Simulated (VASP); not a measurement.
A run of VASP 6.6.1 is set up as follows.

INCAR

```
SYSTEM = Si63Sb
ALGO = Normal ; EDIFF = 1E-6
ENCUT = 400 ; GGA = PS
GGA_COMPAT = .FALSE. ; ISIF = 2
ISMEAR = -1 ; ISYM = 0
LASPH = .TRUE. ; LCHARG = .FALSE.
LREAL = Auto ; LWAVE = .FALSE.
NBANDS = 166 ; NELECT = 256.0
NELM = 120 ; PREC = Accurate
SIGMA = 0.05
```

Contents of KPOINTS:

```
Automatic mesh
0
Gamma
  1 1 1
  0.25 0.25 0.25
```

The input POSCAR:

```
Si63Sb
1.0
   10.8655790000      0.0000000000      0.0000000000
    0.0000000000     10.8655790000      0.0000000000
    0.0000000000      0.0000000000     10.8655790000
Si Sb
63 1
Direct
    0.9999190000      0.0000640000      0.9997140000
    0.0002940000      0.0004400000      0.4998930000
    0.0002940000      0.5001660000      0.0001270000
    0.0001610000      0.5002290000      0.4998770000
    0.5000270000      0.0004420000      0.0001350000
    0.5000750000      0.0003200000      0.4998950000
    0.5000800000      0.5002300000      0.9999600000
    0.1249350000      0.1251540000      0.1247610000
    0.1243710000      0.1245110000      0.6255200000
    0.1243820000      0.6259740000      0.1240290000
    0.1246330000      0.6253180000      0.6249220000
    0.6258660000      0.1245090000      0.1240310000
    0.6251020000      0.1248740000      0.6249220000
    0.6250940000      0.6253130000      0.1244730000
    0.6373050000      0.6374420000      0.6369400000
    0.2494510000      0.2496160000      0.9994470000
    0.2470780000      0.2472440000      0.4973380000
    0.2499630000      0.7503290000      0.9995140000
    0.2474780000      0.7528660000      0.5009180000
    0.7501550000      0.2501370000      0.9995030000
    0.7526890000      0.2476590000      0.5009170000
    0.7502820000      0.7504570000      0.0002970000
    0.7534920000      0.7536730000      0.4985770000
    0.3749160000      0.3750130000      0.1235300000
    0.3645260000      0.3647560000      0.6342150000
    0.3748140000      0.8762880000      0.1238220000
    0.3754490000      0.8760090000      0.6248330000
    0.8760980000      0.3750120000      0.1238160000
    0.8759070000      0.3755740000      0.6248190000
    0.8753550000      0.8754520000      0.1251210000
    0.8767730000      0.8769860000      0.6259840000
    0.2493850000      0.9998090000      0.2492350000
    0.2499000000      0.9999530000      0.7498820000
    0.2470290000      0.4977780000      0.2467970000
    0.2474180000      0.5013020000      0.7524940000
    0.7501120000      0.9999560000      0.2496830000
    0.7502410000      0.0006660000      0.7500950000
    0.7526780000      0.5012940000      0.2472620000
    0.7534300000      0.4990510000      0.7532000000
    0.3749080000      0.1238500000      0.3746350000
    0.3748230000      0.1241040000      0.8759580000
    0.3645620000      0.6344730000      0.3644420000
    0.3754520000      0.6251460000      0.8756460000
    0.8760810000      0.1240990000      0.3747060000
    0.8753660000      0.1254530000      0.8751000000
    0.8759220000      0.6251580000      0.3751750000
    0.8767770000      0.6262420000      0.8766720000
    0.9995570000      0.2495430000      0.2492520000
    0.9998640000      0.2500620000      0.7499050000
    0.9998780000      0.7502490000      0.2496990000
    0.0003800000      0.7504020000      0.7501160000
    0.4977040000      0.2471730000      0.2468160000
    0.5010250000      0.2476010000      0.7525000000
    0.5010230000      0.7528170000      0.2473000000
    0.4989540000      0.7535820000      0.7532400000
    0.1236620000      0.3750340000      0.3746200000
    0.1240010000      0.3750260000      0.8759380000
    0.1239920000      0.8763000000      0.3746910000
    0.1252580000      0.8754890000      0.8750610000
    0.6343950000      0.3647680000      0.3643860000
    0.6249510000      0.3755860000      0.8756040000
    0.6249450000      0.8760510000      0.3751590000
    0.6261330000      0.8769960000      0.8766460000
    0.5015100000      0.5015980000      0.5013610000
```

Potentials or basis: VASP PAW PBE potentials, release 64 (Si, Sb).

Launch:

```sh
$ cat potpaw_PBE.64/Si/POTCAR potpaw_PBE.64/Sb/POTCAR > POTCAR
$ mpirun -np 1 vasp_std > vasp.out
```

What does it give for the largest force?

0.063 eV/Å.

Forces in eV/Å, atoms in the order of the input:
```
Si   0.028  0.026  0.028
Si   0.024  0.027  0.039
Si   0.026  0.040  0.026
Si   0.022  0.025  0.024
Si   0.040  0.027  0.026
Si   0.024  0.022  0.024
Si   0.024  0.024  0.023
Si  -0.026 -0.028 -0.028
Si  -0.020 -0.020 -0.039
Si  -0.021 -0.040 -0.019
Si  -0.022 -0.023 -0.023
Si  -0.041 -0.021 -0.019
Si  -0.024 -0.022 -0.022
Si  -0.023 -0.023 -0.022
Si  -0.033 -0.033 -0.031
Si   0.026  0.026  0.024
Si   0.008  0.008  0.053
Si   0.026  0.026  0.026
Si   0.026  0.000  0.032
Si   0.026  0.027  0.027
Si   0.002  0.025  0.031
Si   0.028  0.028  0.025
Si   0.032  0.033  0.010
Si  -0.021 -0.020 -0.024
Si  -0.017 -0.018  0.057
Si  -0.038 -0.023 -0.031
Si  -0.025 -0.024 -0.025
Si  -0.023 -0.039 -0.032
Si  -0.025 -0.025 -0.023
Si  -0.028 -0.026 -0.028
Si  -0.026 -0.027 -0.048
Si   0.029  0.026  0.028
Si   0.030  0.028  0.028
Si   0.010  0.052  0.010
Si   0.028  0.032  0.001
Si   0.027  0.026  0.029
Si   0.029  0.028  0.028
Si   0.000  0.032  0.026
Si   0.033  0.011  0.035
Si  -0.020 -0.022 -0.020
Si  -0.039 -0.030 -0.024
Si  -0.017  0.058 -0.017
Si  -0.024 -0.024 -0.023
Si  -0.022 -0.030 -0.039
Si  -0.029 -0.026 -0.029
Si  -0.025 -0.024 -0.023
Si  -0.028 -0.045 -0.028
Si   0.026  0.029  0.028
Si   0.026  0.028  0.027
Si   0.027  0.028  0.028
Si   0.029  0.029  0.026
Si   0.050  0.009  0.009
Si   0.032  0.026  0.002
Si   0.032  0.001  0.025
Si   0.009  0.034  0.033
Si  -0.022 -0.021 -0.020
Si  -0.031 -0.040 -0.023
Si  -0.031 -0.024 -0.041
Si  -0.027 -0.029 -0.027
Si   0.058 -0.018 -0.016
Si  -0.023 -0.023 -0.022
Si  -0.022 -0.024 -0.023
Si  -0.045 -0.028 -0.027
Sb  -0.019 -0.014 -0.024
```

Caveat: the cell carries a net charge on a neutralising background, which shifts energy and pressure; the PAW data sets were made with another functional, which shifts forces and pressure a little.

Time and hardware: the PBEsol single point behind this (64 atoms in its input) took 13 min of wall time on one MPI rank of Intel Xeon Platinum 8259CL (Skylake/Cascade Lake). The host was shared, so the time is rough.
